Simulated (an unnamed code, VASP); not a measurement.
# Ge: VASP beside the unnamed code

File INCAR:

```
  ALGO = Normal
  EDIFF = 1E-7
  ENCUT = 520
  GGA = PS
  ISIF = 2
  ISMEAR = -1
  LASPH = T
  LCHARG = F
  LREAL = F
  LWAVE = F
  NBANDS = 21
  NELM = 60
  PREC = Accurate
  SIGMA = 0.05
```

The input KPOINTS:

```
k-points
0
Gamma
  11 11 11
```

POSCAR

```
Ge
1.0
    0.0000000000      2.8287700000      2.7721946000
    2.8287700000      0.0000000000      2.7721946000
    2.8287700000      2.8287700000      0.0000000000
Ge
2
Direct
    0.5000000000      0.5000000000      0.5000000000
    0.7500000000      0.7500000000      0.7500000000
```

Input for the unnamed code:

```yaml
crystal:
  lattice:
    - [0.0, 2.82877, 2.7721946]
    - [2.82877, 0.0, 2.7721946]
    - [2.82877, 2.82877, 0.0]
  atoms:
    - { symbol: Ge, position: [0.5, 0.5, 0.5] }
    - { symbol: Ge, position: [0.75, 0.75, 0.75] }
kpoints:
  mp_grid: { grid: [11, 11, 11] }
  band_path:
    path:
      - [0.0, 0.0, 0.0]
      - [0.0, 0.5, 0.5]
      - [0.25, 0.75, 0.5]
      - [0.0, 0.5, 0.0]
      - [0.0, 0.0, 0.0]
      - [0.5, 0.5, 0.0]
      - [0.3801541025, 0.6198458975, 0.0]
      - [-0.3801541025, 0.3801541025, 0.0]
      - [0.0, 0.0, 0.0]
    npoints: 5
scf:
  occupations: { method: fermi_dirac, width: 0.05 }
hamiltonian:
  xc: pbesol
  pseudopotentials: { kind: all_electron, lapw: { basis_error: 0.0005 } }
output:
  forces: true
  stress: true
  eigenvalues: true
```

Change from the starting cell: zz strain of -2 %.

Alike in both runs: task single point; functional PBEsol; k mesh 11 × 11 × 11; occupations fermi-dirac, width 0.05 eV; no spin polarisation.

|  | VASP | unnamed code |
| --- | --- | --- |
| version | VASP 6.6.1 | unnamed code |
| potentials or method | VASP PAW PBE potentials, release 64 (Ge_d), cutoff 520 eV | all-electron LAPW, scalar-relativistic |

VASP gave:

| Property | Result |
| --- | --- |
| pressure (GPa) | 2.0 |
| traceless stress, the component that is largest in VASP (GPa) | 0.94 |

Question: What did the unnamed code give for the same quantities?

Answer: Pressure (GPa): 2.1; traceless stress, the component that is largest in VASP (GPa): 0.94.

VASP's potentials were made for PBE, not for PBEsol. The unnamed code ran all-electron here, and VASP with PAW potentials.

How long it took:

- unnamed code: 31 s of wall time on 1 thread of an Intel Xeon Platinum 8488C (Sapphire Rapids), started by `dft run input.yaml --threads 1 --pin off --max-ram 3072MiB --backend cpu --events-out ev --progress --plain --runs-dir out`.

Each time is that of a single run on a shared host, so it is rough. A time includes anything else that the run computed. The unnamed code was a development build.
